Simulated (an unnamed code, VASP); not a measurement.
## Two plane-wave programs on KF

The input POSCAR:

```
KF
1.0
    0.0000000000      2.6589605677      2.6589605677
    2.6589605677      0.0000000000      2.6589605677
    2.6589605677      2.6589605677      0.0000000000
K F
1 1
Direct
    0.0000000000      0.0000000000      0.0000000000
    0.5000000000      0.5000000000      0.5000000000
```

INCAR.step1

```
SYSTEM = KF
ALGO     = Normal         ! electronic algorithm
EDIFF    = 1E-5           ! SCF threshold, eV
ENCUT    = 520            ! plane-wave cutoff, eV
GGA      = PE             ! functional
ISIF     = 2              ! what is computed and relaxed
ISMEAR   = 0              ! smearing method
LASPH    = .True.         ! aspherical terms in the spheres
LCHARG   = .False.        ! write CHGCAR
LREAL    = .False.        ! projectors in reciprocal space
LWAVE    = .True.         ! write WAVECAR
NBANDS   = 15             ! bands
NELM     = 80             ! most SCF steps
PREC     = Accurate       ! precision mode
SIGMA    = 0.01           ! smearing width, eV
```

The input INCAR.step2:

```
SYSTEM = KF
ALGO     = Normal         ! electronic algorithm
EDIFF    = 1E-6           ! SCF threshold, eV
ENCUT    = 520            ! plane-wave cutoff, eV
GGA      = PE             ! functional
HFSCREEN = 0.2079         ! screening, 1/A
ISIF     = 2              ! what is computed and relaxed
ISMEAR   = 0              ! smearing method
ISTART   = 1            
LASPH    = .True.         ! aspherical terms in the spheres
LCHARG   = .False.        ! write CHGCAR
LHFCALC  = .True.         ! exact exchange
LREAL    = .False.        ! projectors in reciprocal space
LWAVE    = .False.        ! write WAVECAR
NBANDS   = 15             ! bands
NELM     = 80             ! most SCF steps
PREC     = Accurate       ! precision mode
PRECFOCK = Normal       
SIGMA    = 0.01           ! smearing width, eV
```

File KPOINTS:

```
k-points
0
Gamma
  6 6 6
  0 0 0
```

Input for the unnamed code:

```yaml
crystal:
  lattice:
    - [0.0, 2.6589605677, 2.6589605677]
    - [2.6589605677, 0.0, 2.6589605677]
    - [2.6589605677, 2.6589605677, 0.0]
  atoms:
    - { symbol: K, position: [0.0, 0.0, 0.0] }
    - { symbol: F, position: [0.5, 0.5, 0.5] }
kpoints:
  mp_grid: { grid: [6, 6, 6] }
  band_path:
    path:
      - [0.0, 0.0, 0.0]
      - [0.5, 0.0, 0.5]
      - [0.625, 0.25, 0.625]
      - [0.375, 0.375, 0.75]
      - [0.5, 0.5, 0.5]
      - [0.5, 0.25, 0.75]
    npoints: 1
hamiltonian:
  xc: hse06
scf:
  occupations: { method: fixed }
  n_extra_bands: 4
output:
  forces: true
  stress: true
  eigenvalues: true
```

Alike in both runs: task single point; functional HSE06; k mesh 6 × 6 × 6; no spin polarisation.

|  | VASP | unnamed code |
| --- | --- | --- |
| version | VASP 6.6.1 | unnamed code |
| potentials or method | VASP PAW PBE potentials, release 64 (K_sv, F) | plane waves, PAW |
| plane-wave cutoff (eV) | 520 | 420 |
| occupations | gaussian, width 0.01 eV | fixed |
| valence electrons in the cell | 16 | 16 |

```tsv
	VASP	unnamed code	unnamed code less VASP
gap on the k mesh at the Fermi level (eV)	8.24	8.26	+0.019
pressure (GPa)	1.1	1.0	-0.11
```

The unnamed code's warnings: stress exchange threshold loose, stress scf threshold loose.

Time and hardware:

|  | unnamed code | VASP |
| --- | --- | --- |
| wall time | 17 s | not given |
| run on | 2 threads | 1 core |
| processor | Arm Neoverse V2 | Intel Xeon Platinum 8259CL (Skylake/Cascade Lake) |
| launch command | `dft run input.yaml --threads 2 --pin off --max-ram 2211MiB --backend cpu --events-out ev --progress --plain --runs-dir out` | `mpirun -np 1 vasp_std > vasp.out` |

Each run was timed once on a host shared with other jobs, which can slow it. A time includes anything else that the run computed. The unnamed code was a development build. These times show the scale of the cost.
